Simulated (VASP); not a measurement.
# Be3C (Pm-3m) in VASP: a series of runs

Be3C is run at these levels: PBE; tasks: single point.

Everything below comes from runs of VASP 6.6.1. Logs are shortened: lines on timing, memory, paths and dates and some standing lists are left out, and cuts for length are marked.

## 1. The cell of the first run

It takes space group Pm-3m (No. 221, cubic). The conventional cell has a = 3.412 Å, b = 3.412 Å, c = 3.412 Å, α = 90.00°, β = 90.00°, γ = 90.00°. Within 2.3 Å of Be (site symmetry 4/mmm) lie 2 C at 1.71 Å. Within 2.3 Å of C (site symmetry m-3m) lie 6 Be at 1.71 Å.

## 2. Single point, PBE

Contents of INCAR:

```
SYSTEM = Be3C
ALGO = Normal ; EDIFF = 1E-6
ENCUT = 600 ; GGA = PE
GGA_COMPAT = .FALSE. ; ISIF = 2
ISMEAR = 0 ; LASPH = .TRUE.
LCHARG = .FALSE. ; LREAL = .FALSE.
LWAVE = .FALSE. ; NBANDS = 13
NELM = 120 ; PREC = Accurate
SIGMA = 0.1
```

Contents of KPOINTS:

```
k-points
0
G
  6 6 6
  0 0 0
```

Contents of POSCAR:

```
Be3C
1.0
    3.4121255317      0.0000000000      0.0000000000
    0.0000000000      3.4121255317      0.0000000000
    0.0000000000      0.0000000000      3.4121255317
Be C
3 1
Direct
    0.5000000000      0.0000000000      0.0000000000
    0.0000000000      0.5000000000      0.0000000000
    0.0000000000      0.0000000000      0.5000000000
    0.0000000000      0.0000000000      0.0000000000
```

Potentials or basis: VASP PAW PBE potentials, release 64 (Be, C).

On the command line:

```
$ cat potpaw_PBE.64/Be/POTCAR potpaw_PBE.64/C/POTCAR > POTCAR
$ mpirun -np 1 vasp_std > vasp.out
```

OUTCAR:

```text
SYSTEM = Be3C
   EDIFF = 1E-6
   ENCUT = 600
   GGA = PE
   ISIF = 2
   ISMEAR = 0
   LASPH = .TRUE.
   LREAL = .FALSE.
   NELM = 120
   PREC = Accurate

 ion  position               nearest neighbor table
   1  0.500  0.000  0.000-   4 1.71   4 1.71
   2  0.000  0.500  0.000-   4 1.71   4 1.71
   3  0.000  0.000  0.500-   4 1.71   4 1.71
   4  0.000  0.000  0.000-   1 1.71   2 1.71   3 1.71   3 1.71   2 1.71   1 1.71

  LATTYP: Found a simple cubic cell.
 ALAT       =     3.4121255317

  Lattice vectors:

 A1 = (   3.4121255317,   0.0000000000,   0.0000000000)
 A2 = (   0.0000000000,   3.4121255317,   0.0000000000)
 A3 = (   0.0000000000,   0.0000000000,   3.4121255317)

Analysis of symmetry for initial positions (statically):
=====================================================================
 Subroutine PRICEL returns:
 Original cell was already a primitive cell.

 Routine SETGRP: Setting up the symmetry group for a
 simple cubic supercell.

 Subroutine GETGRP returns: Found 48 space group operations
 (whereof 48 operations were pure point group operations)
 out of a pool of 48 trial point group operations.

The static configuration has the point symmetry O_h .

Analysis of symmetry for dynamics (positions and initial velocities):
=====================================================================
 Subroutine PRICEL returns:
 Original cell was already a primitive cell.

 Routine SETGRP: Setting up the symmetry group for a
 simple cubic supercell.

 Subroutine GETGRP returns: Found 48 space group operations
 (whereof 48 operations were pure point group operations)
 out of a pool of 48 trial point group operations.

The dynamic configuration has the point symmetry O_h .

 Subroutine INISYM returns: Found 48 space group operations
 (whereof 48 operations are pure point group operations),
 and found     1 'primitive' translations

----------------------------------------------------------------------------------------

                                     Primitive cell

  volume of cell :      39.7260

  direct lattice vectors                    reciprocal lattice vectors
     3.412125532  0.000000000  0.000000000     0.293072453  0.000000000  0.000000000
     0.000000000  3.412125532  0.000000000     0.000000000  0.293072453  0.000000000
     0.000000000  0.000000000  3.412125532     0.000000000  0.000000000  0.293072453

  length of vectors
     3.412125532  3.412125532  3.412125532     0.293072453  0.293072453  0.293072453

  position of ions in fractional coordinates (direct lattice)
     0.500000000  0.000000000  0.000000000
     0.000000000  0.500000000  0.000000000
     0.000000000  0.000000000  0.500000000
     0.000000000  0.000000000  0.000000000

  ion indices of the primitive-cell ions
   primitive index   ion index
                 1           1
                 2           2
                 3           3
                 4           4

----------------------------------------------------------------------------------------

 KPOINTS: k-points

Automatic generation of k-mesh.
 Grid dimensions read from file:
 generate k-points for:    6    6    6

 Generating k-lattice:

  Cartesian coordinates                     Fractional coordinates (reciprocal lattice)
     0.048845409  0.000000000  0.000000000     0.166666667  0.000000000  0.000000000
     0.000000000  0.048845409  0.000000000     0.000000000  0.166666667  0.000000000
     0.000000000  0.000000000  0.048845409     0.000000000  0.000000000  0.166666667

  Length of vectors
     0.048845409  0.048845409  0.048845409

  Shift w.r.t. Gamma in fractional coordinates (k-lattice)
     0.000000000  0.000000000  0.000000000

 Subroutine IBZKPT returns following result:
 ===========================================

 Found     20 irreducible k-points:

 Following reciprocal coordinates:
            Coordinates               Weight
  0.000000  0.000000  0.000000      1.000000
  0.166667  0.000000  0.000000      6.000000
  0.333333  0.000000  0.000000      6.000000
  0.500000  0.000000  0.000000      3.000000
  0.166667  0.166667  0.000000     12.000000
  0.333333  0.166667  0.000000     24.000000
[... 12 lines left out ...]
  0.500000  0.500000  0.333333      6.000000
  0.500000  0.500000  0.500000      1.000000
   k-points           NKPTS =     20   k-points in BZ     NKDIM =     20   number of bands    NBANDS=     13
   number of dos      NEDOS =    301   number of ions     NIONS =      4
   total plane-waves  NPLWV =  21952
   dimension x,y,z NGX =    28 NGY =   28 NGZ =   28
   dimension x,y,z NGXF=    56 NGYF=   56 NGZF=   56
   ions per type =               3   1
   NGX,Y,Z   is equivalent  to a cutoff of  13.64, 13.64, 13.64 a.u.
   NGXF,Y,Z  is equivalent  to a cutoff of  27.28, 27.28, 27.28 a.u.
 SYSTEM =  Be3C
   PREC   = accura    normal or accurate (medium, high low for compatibility)
   ISTART =      0    job   : 0-new  1-cont  2-samecut
   ICHARG =      2    charge: 1-file 2-atom 10-const
   ISPIN  =      1    spin polarized calculation?
   LNONCOLLINEAR =      F non collinear calculations
   LSORBIT =      F    spin-orbit coupling
   LASPH  =      T    aspherical Exc in radial PAW
   ENCUT  =  600.0 eV  44.10 Ry    6.64 a.u.   6.81  6.81  6.81*2*pi/ulx,y,z
   NELM   =    120;   NELMIN=  2; NELMDL= -5     # of ELM steps
   EDIFF  = 0.1E-05   stopping-criterion for ELM
   LREAL  =      F    real-space projection
   EDIFFG = 0.1E-04   stopping-criterion for IOM
   NSW    =      0    number of steps for IOM
   IBRION =     -1    ionic relax: 0-MD 1-quasi-New 2-CG
   NFREE  =      0    steps in history (QN), initial steepest desc. (CG)
   ISIF   =      2    stress and relaxation
   ISYM   =      2    0-nonsym 1-usesym 2-fastsym
   POTIM  = 0.5000    time-step for ionic-motion
   TEBEG  =    0.0;   TEEND  =   0.0 temperature during run
   PSTRESS=    0.0 pullay stress
   NELECT =      10.0000    total number of electrons
   NUPDOWN=      -1.0000    fix difference up-down
   EMIN   =  10.00;   EMAX   =-10.00  energy-range for DOS
   EFERMI =   0.00;   METHOD = LEGACY
   ISMEAR =     0;   SIGMA  =   0.10  broadening in eV -4-tet -1-fermi 0-gaus
   EFERMI_NEDOS =   21; number of points for ismear=-14 and -15
   IALGO  =     38    algorithm
   IMIX   =      4    mixing-type and parameters
     AMIX     =   0.40;   BMIX     =  1.00
     AMIX_MAG =   1.60;   BMIX_MAG =  1.00
  volume/ion in A,a.u.               =       9.93        67.02
  Fermi-wavevector in a.u.,A,eV,Ry     =   1.033673  1.953359 14.537551  1.068480
  Thomas-Fermi vector in A             =   2.167931
   LORBIT       =      0    0 simple, 1 ext, 2 COOP (PROOUT), +10 PAW based schemes
   GGA     = PE    functional components
   LHFCALC =     F    Hartree Fock is set to
   AEXX    =    0.0000 exact exchange contribution
   IVDW    =     0    specifies the selected vdW correction
   LEPSILON=     F    determine dielectric tensor
   LRPA    =     F    only Hartree local field effects (RPA)
 non-spin polarized calculation
 Gauss-broadening in eV      SIGMA  =   0.10
  energy-cutoff  :      600.00
  volume of cell :       39.73
 maximum number of plane-waves:      1357
 NGX is ok and might be reduce to    28

 number of electron      10.0000000 magnetization

 Free energy of the ion-electron system (eV)
  ---------------------------------------------------
  ext. energy  EPLUGINS =         0.00000000
  ---------------------------------------------------
  free energy    TOTEN  =       -19.13082551 eV

  energy without entropy =      -19.12433803  energy(sigma->0) =      -19.12758177

 E-fermi :   5.5701     XC(G=0):  -9.7059

 val. band max:        5.4657932907   @ k =   0.5000   0.1667   0.1667
 cond. band min:       5.6268765118   @ k =   0.5000   0.1667   0.1667
 fundamental gap:      0.1610832211
 Fermi energy:         5.5701252995

 k-point     1 :       0.0000    0.0000    0.0000
  band No.  band energies     occupation
      1      -9.0546      2.00000
      2      -0.9304      2.00000
      3      -0.9304      2.00000
      4      -0.9304      2.00000
      5       3.6411      2.00000
      6       8.9655      0.00000
      7       8.9655      0.00000
      8      11.7896      0.00000
      9      11.7896      0.00000
     10      11.7896      0.00000
     11      13.5886      0.00000
     12      13.5886      0.00000
     13      13.5886      0.00000

 k-point     2 :       0.1667    0.0000    0.0000
  band No.  band energies     occupation
      1      -8.9464      2.00000
      2      -1.6239      2.00000
      3      -0.7860      2.00000
      4      -0.7860      2.00000
      5       4.4259      2.00000
      6       8.6500      0.00000
      7       9.0311      0.00000
      8      10.9564      0.00000
      9      10.9564      0.00000
     10      12.5742      0.00000
     11      13.0312      0.00000
     12      13.0312      0.00000
     13      13.2247      0.00000

 k-point     3 :       0.3333    0.0000    0.0000
  band No.  band energies     occupation
      1      -8.7025      2.00000
      2      -2.7001      2.00000
      3      -0.4649      2.00000
      4      -0.4649      2.00000
      5       5.7254      0.02807
      6       8.0840      0.00000
      7       9.1851      0.00000
      8       9.2652      0.00000
      9       9.2652      0.00000
     10      12.5617      0.00000
     11      13.0772      0.00000
     12      13.0772      0.00000
     13      14.5712      0.00000

 k-point     4 :       0.5000    0.0000    0.0000
  band No.  band energies     occupation
      1      -8.5626      2.00000
      2      -3.1693      2.00000
      3      -0.2838      2.00000
      4      -0.2838      2.00000
      5       6.4107      0.00000
      6       7.7042      0.00000
      7       8.5347      0.00000
      8       8.5347      0.00000
      9       9.2781      0.00000
     10      12.2461      0.00000
     11      13.1937      0.00000
     12      13.1937      0.00000
     13      16.9135      0.00000

 k-point     5 :       0.1667    0.1667    0.0000
  band No.  band energies     occupation
      1      -8.8478      2.00000
      2      -1.7045      2.00000
      3      -1.1301      2.00000
      4      -0.6433      2.00000
      5       5.0563      2.00000
      6       7.9229      0.00000
      7       8.7308      0.00000
      8      10.8223      0.00000
      9      11.2417      0.00000
     10      11.8906      0.00000
     11      12.4385      0.00000
     12      13.2966      0.00000
     13      13.8853      0.00000
[... 193 lines left out ...]
 k-point    18 :       0.5000    0.3333    0.3333
  band No.  band energies     occupation
      1      -8.2876      2.00000
      2      -1.3215      2.00000
      3      -0.8385      2.00000
      4      -0.2921      2.00000
      5       3.6295      2.00000
      6       3.7172      2.00000
      7       4.8879      2.00000
      8      10.9603      0.00000
      9      12.9027      0.00000
     10      13.3742      0.00000
     11      14.4009      0.00000
     12      16.7262      0.00000
     13      16.9773      0.00000

 k-point    19 :       0.5000    0.5000    0.3333
  band No.  band energies     occupation
      1      -8.2549      2.00000
      2      -0.8102      2.00000
      3      -0.8102      2.00000
      4      -0.1563      2.00000
      5       2.5796      2.00000
      6       4.0365      2.00000
      7       4.0365      2.00000
      8       9.9249      0.00000
      9      13.4371      0.00000
     10      14.9611      0.00000
     11      14.9611      0.00000
     12      15.8487      0.00000
     13      17.9699      0.00000

 k-point    20 :       0.5000    0.5000    0.5000
  band No.  band energies     occupation
      1      -8.2341      2.00000
      2      -0.3007      2.00000
      3      -0.3007      2.00000
      4      -0.3007      2.00000
      5       2.9565      2.00000
      6       2.9565      2.00000
      7       2.9565      2.00000
      8       8.8603      0.00000
      9      15.7699      0.00000
     10      15.7699      0.00000
     11      15.7699      0.00000
     12      15.9570      0.00000
     13      15.9571      0.00000

------------------------ aborting loop because EDIFF is reached ----------------------------------------

  FORCE on cell =-STRESS in cart. coord.  units (eV):
  Direction    XX          YY          ZZ          XY          YZ          ZX
  --------------------------------------------------------------------------------------
  -------------------------------------------------------------------------------------
  Total        0.0411866      0.0411866      0.0411866      0.0000000     -0.0000000      0.0000000
  in kB        1.6610818      1.6610818      1.6610818      0.0000000     -0.0000000      0.0000000
  external PRESSURE =       1.6610818 kB  Pullay stress =       0.0000000 kB

 VOLUME and BASIS-vectors are now :
 -----------------------------------------------------------------------------
  energy-cutoff  :      600.00
  volume of cell :       39.73
      direct lattice vectors                 reciprocal lattice vectors
     3.412125532  0.000000000  0.000000000     0.293072453  0.000000000  0.000000000
     0.000000000  3.412125532  0.000000000     0.000000000  0.293072453  0.000000000
     0.000000000  0.000000000  3.412125532     0.000000000  0.000000000  0.293072453

 POSITION                                       TOTAL-FORCE (eV/Angst)
 -----------------------------------------------------------------------------------
      1.70606      0.00000      0.00000         0.000000      0.000000      0.000000
      0.00000      1.70606      0.00000         0.000000      0.000000      0.000000
      0.00000      0.00000      1.70606         0.000000      0.000000      0.000000
      0.00000      0.00000      0.00000         0.000000      0.000000      0.000000
 -----------------------------------------------------------------------------------
    total drift:                               -0.000000     -0.000000     -0.000000

  FREE ENERGIE OF THE ION-ELECTRON SYSTEM (eV)
  ---------------------------------------------------
  free  energy   TOTEN  =       -19.1308255076 eV

  energy  without entropy=      -19.1243380314  energy(sigma->0) =      -19.12758177
```

Wall time 12 s (1 thread of Intel Xeon (Emerald Rapids), shared host); peak memory 0.15 GiB.

Results:

```
Free energy            : -19.1308 eV
Pressure               : 0.2 GPa
Band gap on the k mesh : zero (bands 5 and 6 overlap by 3.45 eV)
```

[end of part 1 of 2]

The gap in the log of VASP goes by the Fermi energy; the results here count the filled bands.